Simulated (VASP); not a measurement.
# Sb (Fm-3m) in VASP: single point with PBEsol

Aim: the single point of Sb with PBEsol.

All numbers are computed with VASP 6.6.1; they aren't measurements. Logs are shortened: lines on timing, memory, paths and dates and some standing lists are left out, and cuts for length are marked.

## 1. The cell of the first run

It takes space group Fm-3m (No. 225, cubic). Conventional cell: a = 4.715 Å, b = 4.715 Å, c = 4.715 Å, α = 90.00°, β = 90.00°, γ = 90.00°. Sb (site symmetry m-3m) has 12 Sb at 3.33 Å within 4.4 Å.

This isn't the form of Sb at room conditions, which is rhombohedral.

## 2. Single point, PBEsol

INCAR

```
PREC = Accurate
ENCUT = 500
EDIFF = 1E-6
ISMEAR = -1
SIGMA = 0.1
LREAL = False
LASPH = True
NELM = 120
ALGO = Normal
ISIF = 2
LWAVE = False
LCHARG = False
GGA = PS
NBANDS = 8
GGA_COMPAT = False
```

KPOINTS

```
regular mesh
0
Gamma
  16 16 16
```

POSCAR

```
Sb
1.0
    0.0000000000      2.3573854922      2.3573854922
    2.3573854922      0.0000000000      2.3573854922
    2.3573854922      2.3573854922      0.0000000000
Sb
1
Direct
    0.0000000000      0.0000000000      0.0000000000
```

Potentials or basis: VASP PAW PBE potentials, release 64 (Sb).

Command:

```console
cat potpaw_PBE.64/Sb/POTCAR > POTCAR
mpirun -np 1 vasp_std > vasp.out
```

OUTCAR:

```text
PREC = Accurate
   ENCUT = 500
   EDIFF = 1E-6
   ISMEAR = -1
   LREAL = False
   LASPH = True
   NELM = 120
   ISIF = 2
   GGA = PS

 ion  position               nearest neighbor table
   1  0.000  0.000  0.000-

  LATTYP: Found a face centered cubic cell.
 ALAT       =     4.7147709844

  Lattice vectors:

 A1 = (   0.0000000000,   2.3573854922,   2.3573854922)
 A2 = (   2.3573854922,   0.0000000000,   2.3573854922)
 A3 = (   2.3573854922,   2.3573854922,   0.0000000000)

Analysis of symmetry for initial positions (statically):
=====================================================================
 Subroutine PRICEL returns:
 Original cell was already a primitive cell.

 Routine SETGRP: Setting up the symmetry group for a
 face centered cubic supercell.

 Subroutine GETGRP returns: Found 48 space group operations
 (whereof 48 operations were pure point group operations)
 out of a pool of 48 trial point group operations.

The static configuration has the point symmetry O_h .

Analysis of symmetry for dynamics (positions and initial velocities):
=====================================================================
 Subroutine PRICEL returns:
 Original cell was already a primitive cell.

 Routine SETGRP: Setting up the symmetry group for a
 face centered cubic supercell.

 Subroutine GETGRP returns: Found 48 space group operations
 (whereof 48 operations were pure point group operations)
 out of a pool of 48 trial point group operations.

The dynamic configuration has the point symmetry O_h .

 Subroutine INISYM returns: Found 48 space group operations
 (whereof 48 operations are pure point group operations),
 and found     1 'primitive' translations

----------------------------------------------------------------------------------------

                                     Primitive cell

  volume of cell :      26.2012

  direct lattice vectors                    reciprocal lattice vectors
     0.000000000  2.357385492  2.357385492    -0.212099379  0.212099379  0.212099379
     2.357385492  0.000000000  2.357385492     0.212099379 -0.212099379  0.212099379
     2.357385492  2.357385492  0.000000000     0.212099379  0.212099379 -0.212099379

  length of vectors
     3.333846535  3.333846535  3.333846535     0.367366901  0.367366901  0.367366901

  position of ions in fractional coordinates (direct lattice)
     0.000000000  0.000000000  0.000000000

  ion indices of the primitive-cell ions
   primitive index   ion index
                 1           1

----------------------------------------------------------------------------------------

 KPOINTS: regular mesh

Automatic generation of k-mesh.
 Grid dimensions read from file:
 generate k-points for:   16   16   16

 Generating k-lattice:

  Cartesian coordinates                     Fractional coordinates (reciprocal lattice)
    -0.013256211  0.013256211  0.013256211     0.062500000  0.000000000  0.000000000
     0.013256211 -0.013256211  0.013256211     0.000000000  0.062500000  0.000000000
     0.013256211  0.013256211 -0.013256211     0.000000000  0.000000000  0.062500000

  Length of vectors
     0.022960431  0.022960431  0.022960431

  Shift w.r.t. Gamma in fractional coordinates (k-lattice)
     0.000000000  0.000000000  0.000000000

 Subroutine IBZKPT returns following result:
 ===========================================

 Found    145 irreducible k-points:

 Following reciprocal coordinates:
            Coordinates               Weight
  0.000000  0.000000  0.000000      1.000000
  0.062500  0.000000  0.000000      8.000000
  0.125000  0.000000  0.000000      8.000000
  0.187500  0.000000  0.000000      8.000000
  0.250000  0.000000  0.000000      8.000000
  0.312500  0.000000  0.000000      8.000000
[... 16 lines left out ...]
 -0.125000  0.062500  0.000000     24.000000
 -0.062500  0.062500  0.000000     12.000000
 [... further k-points ...]
   k-points           NKPTS =    145   k-points in BZ     NKDIM =    145   number of bands    NBANDS=      8
   number of dos      NEDOS =    301   number of ions     NIONS =      1
   total plane-waves  NPLWV =  13824
   dimension x,y,z NGX =    24 NGY =   24 NGZ =   24
   dimension x,y,z NGXF=    48 NGYF=   48 NGZF=   48
   ions per type =               1
   NGX,Y,Z   is equivalent  to a cutoff of  11.97, 11.97, 11.97 a.u.
   NGXF,Y,Z  is equivalent  to a cutoff of  23.94, 23.94, 23.94 a.u.
 SYSTEM =  unknown system
   PREC   = accura    normal or accurate (medium, high low for compatibility)
   ISTART =      0    job   : 0-new  1-cont  2-samecut
   ICHARG =      2    charge: 1-file 2-atom 10-const
   ISPIN  =      1    spin polarized calculation?
   LNONCOLLINEAR =      F non collinear calculations
   LSORBIT =      F    spin-orbit coupling
   LASPH  =      T    aspherical Exc in radial PAW
   ENCUT  =  500.0 eV  36.75 Ry    6.06 a.u.   6.08  6.08  6.08*2*pi/ulx,y,z
   NELM   =    120;   NELMIN=  2; NELMDL= -5     # of ELM steps
   EDIFF  = 0.1E-05   stopping-criterion for ELM
   LREAL  =      F    real-space projection
   EDIFFG = 0.1E-04   stopping-criterion for IOM
   NSW    =      0    number of steps for IOM
   IBRION =     -1    ionic relax: 0-MD 1-quasi-New 2-CG
   NFREE  =      0    steps in history (QN), initial steepest desc. (CG)
   ISIF   =      2    stress and relaxation
   ISYM   =      2    0-nonsym 1-usesym 2-fastsym
   POTIM  = 0.5000    time-step for ionic-motion
   TEBEG  =    0.0;   TEEND  =   0.0 temperature during run
   PSTRESS=    0.0 pullay stress
   NELECT =       5.0000    total number of electrons
   NUPDOWN=      -1.0000    fix difference up-down
   EMIN   =  10.00;   EMAX   =-10.00  energy-range for DOS
   EFERMI =   0.00;   METHOD = LEGACY
   ISMEAR =    -1;   SIGMA  =   0.10  broadening in eV -4-tet -1-fermi 0-gaus
   EFERMI_NEDOS =   21; number of points for ismear=-14 and -15
   IALGO  =     38    algorithm
   IMIX   =      4    mixing-type and parameters
     AMIX     =   0.40;   BMIX     =  1.00
     AMIX_MAG =   1.60;   BMIX_MAG =  1.00
  volume/ion in A,a.u.               =      26.20       176.81
  Fermi-wavevector in a.u.,A,eV,Ry     =   0.942521  1.781106 12.086671  0.888345
  Thomas-Fermi vector in A             =   2.070138
   LORBIT       =      0    0 simple, 1 ext, 2 COOP (PROOUT), +10 PAW based schemes
   GGA     = PS    functional components
   LHFCALC =     F    Hartree Fock is set to
   AEXX    =    0.0000 exact exchange contribution
   IVDW    =     0    specifies the selected vdW correction
   LEPSILON=     F    determine dielectric tensor
   LRPA    =     F    only Hartree local field effects (RPA)
 non-spin polarized calculation
  energy-cutoff  :      500.00
  volume of cell :       26.20
 maximum number of plane-waves:       684
   NGX = 13   NGY = 13   NGZ = 13

 number of electron       5.0000001 magnetization

 Free energy of the ion-electron system (eV)
  ---------------------------------------------------
  ext. energy  EPLUGINS =         0.00000000
  ---------------------------------------------------
  free energy    TOTEN  =        -4.30684349 eV

  energy without entropy =       -4.28188884  energy(sigma->0) =       -4.29436617

 E-fermi :   8.7292     XC(G=0): -10.4524

 val. band max:        8.7080800987   @ k =   0.5000   0.2500   0.0625
 cond. band min:       8.7325511025   @ k =   0.4375   0.3125   0.0625
 fundamental gap:      0.0244710038
 Fermi energy:         8.7291564701

 k-point     1 :       0.0000    0.0000    0.0000
  band No.  band energies     occupation
      1      -4.4182      2.00000
      2      14.2543      0.00000
      3      14.2543      0.00000
      4      14.2543      0.00000
      5      18.8186      0.00000
      6      18.8186      0.00000
      7      18.8186      0.00000
      8      18.9883      0.00000

 k-point     2 :       0.0625    0.0000    0.0000
  band No.  band energies     occupation
      1      -4.3387      2.00000
      2      13.4629      0.00000
      3      14.1440      0.00000
      4      14.1440      0.00000
      5      18.0299      0.00000
      6      18.9984      0.00000
      7      18.9984      0.00000
      8      20.3075      0.00000

 k-point     3 :       0.1250    0.0000    0.0000
  band No.  band energies     occupation
      1      -4.1010      2.00000
      2      11.7565      0.00000
      3      13.8668      0.00000
      4      13.8668      0.00000
      5      17.5696      0.00000
      6      19.4254      0.00000
      7      19.4254      0.00000
      8      21.4923      0.00000

 k-point     4 :       0.1875    0.0000    0.0000
  band No.  band energies     occupation
      1      -3.7070      2.00000
      2       9.8297      0.00003
      3      13.5220      0.00000
      4      13.5220      0.00000
      5      17.2681      0.00000
      6      19.6392      0.00000
      7      19.6392      0.00000
      8      21.2995      0.00000

 k-point     5 :       0.2500    0.0000    0.0000
  band No.  band energies     occupation
      1      -3.1620      2.00000
      2       7.9287      1.99933
      3      13.1841      0.00000
      4      13.1841      0.00000
      5      17.0769      0.00000
      6      19.2348      0.00000
      7      19.2348      0.00000
      8      20.4266      0.00000
[... 177 lines left out ...]
 k-point    22 :      -0.1875    0.0625    0.0000
  band No.  band energies     occupation
      1      -3.4718      2.00000
      2       9.2239      0.01411
      3      12.2795      0.00000
      4      13.8744      0.00000
      5      17.5800      0.00000
      6      19.2011      0.00000
      7      19.4258      0.00000
      8      20.6878      0.00000

 k-point    23 :      -0.1250    0.0625    0.0000
  band No.  band energies     occupation
      1      -3.9166      2.00000
      2      11.1173      0.00000
      3      12.6970      0.00000
      4      14.1707      0.00000
      5      17.6936      0.00000
      6      19.2203      0.00000
      7      19.8098      0.00000
      8      20.6968      0.00000

 k-point    24 :      -0.0625    0.0625    0.0000
  band No.  band energies     occupation
      1      -4.2065      2.00000
      2      12.7455      0.00000
      3      13.3092      0.00000
      4      14.2822      0.00000
      5      17.7903      0.00000
      6      18.9647      0.00000
      7      19.4772      0.00000
      8      21.3556      0.00000

 [... further k-points ...]

------------------------ aborting loop because EDIFF is reached ----------------------------------------

  FORCE on cell =-STRESS in cart. coord.  units (eV):
  Direction    XX          YY          ZZ          XY          YZ          ZX
  --------------------------------------------------------------------------------------
  -------------------------------------------------------------------------------------
  Total       -0.0028664     -0.0028664     -0.0028664     -0.0000000      0.0000000     -0.0000000
  in kB       -0.1752755     -0.1752755     -0.1752755     -0.0000000      0.0000000     -0.0000000
  external PRESSURE =      -0.1752755 kB  Pullay stress =       0.0000000 kB

 VOLUME and BASIS-vectors are now :
 -----------------------------------------------------------------------------
  energy-cutoff  :      500.00
  volume of cell :       26.20
      direct lattice vectors                 reciprocal lattice vectors
     0.000000000  2.357385492  2.357385492    -0.212099379  0.212099379  0.212099379
     2.357385492  0.000000000  2.357385492     0.212099379 -0.212099379  0.212099379
     2.357385492  2.357385492  0.000000000     0.212099379  0.212099379 -0.212099379

 POSITION                                       TOTAL-FORCE (eV/Angst)
 -----------------------------------------------------------------------------------
      0.00000      0.00000      0.00000         0.000000      0.000000      0.000000
 -----------------------------------------------------------------------------------
    total drift:                                0.000000     -0.000000     -0.000000

  FREE ENERGIE OF THE ION-ELECTRON SYSTEM (eV)
  ---------------------------------------------------
  free  energy   TOTEN  =        -4.3068434935 eV

  energy  without entropy=       -4.2818888368  energy(sigma->0) =       -4.29436617
```

Wall time 11 s (1 thread of Intel Xeon 8481C, shared host); peak memory 0.16 GiB.

What came out:

| Quantity | Value |
| --- | --- |
| Free energy | -4.3068 eV |
| Pressure | 0.0 GPa |
| Band gap on the k mesh | zero (an odd number of electrons rules out a gap without spin polarisation) |

Caveat: the PAW data sets were made with another functional, which shifts forces and pressure a little; spin-orbit coupling is left out, which moves the levels of the heavy elements; an odd number of electrons without spin polarisation forces a metal; a magnetic or distorted state may lie lower.

The gap in the log of VASP goes by the Fermi energy; the results here count the filled bands.